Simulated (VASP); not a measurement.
Set up this calculation in VASP 6.6.1, as the native input.

- Task: relaxation of cell and atoms
- Functional: PBEsol
- Potentials or basis: VASP PAW PBE potentials, release 64 (Ag)
- Cutoff: 500 eV
- k mesh: 20 × 20 × 20
- Occupations: fermi-dirac, width 0.1 eV
- Spin: no spin polarisation
- Dipole correction: no
- Further INCAR settings: ALGO = Normal; EDIFF = 1e-07; IBRION = 2; EDIFFG = -0.02; NSW = 80; ISIF = 3

The structure of Ag lies in POSCAR:

```
Ag
1.0
    0.0000000000      2.0271315773      2.0271315773
    2.0271315773      0.0000000000      2.0271315773
    2.0271315773      2.0271315773      0.0000000000
Ag
1
Direct
    0.0000000000      0.0000000000      0.0000000000
```

These files were run (other wordings do the same):

INCAR

```
SYSTEM = Ag
PREC = Accurate
ENCUT = 500
EDIFF = 1E-7
ISMEAR = -1
SIGMA = 0.1
LREAL = .FALSE.
LASPH = .TRUE.
NELM = 120
ALGO = Normal
ISIF = 3
LWAVE = .FALSE.
LCHARG = .FALSE.
GGA = PS
IBRION = 2
NSW = 80
EDIFFG = -0.02
GGA_COMPAT = .FALSE.
NELMIN = 4
```

KPOINTS

```
Automatic mesh
0
G
  20 20 20
  0 0 0
```

Potentials or basis: VASP PAW PBE potentials, release 64 (Ag).

The run is started by

```bash
$ cat potpaw_PBE.64/Ag/POTCAR > POTCAR
$ mpirun -np 1 vasp_std > vasp.out
```

It gave:

```json
{"Pressure after relaxing": "-0.2 GPa", "Band gap on the k mesh": "zero (an odd number of electrons rules out a gap without spin polarisation)"}
```

Caveat: the PAW data sets were made with another functional, which shifts forces and pressure a little.

Wall time 24 s on 1 thread of Intel Xeon 8481C, on a shared host, peak memory 0.17 GiB.
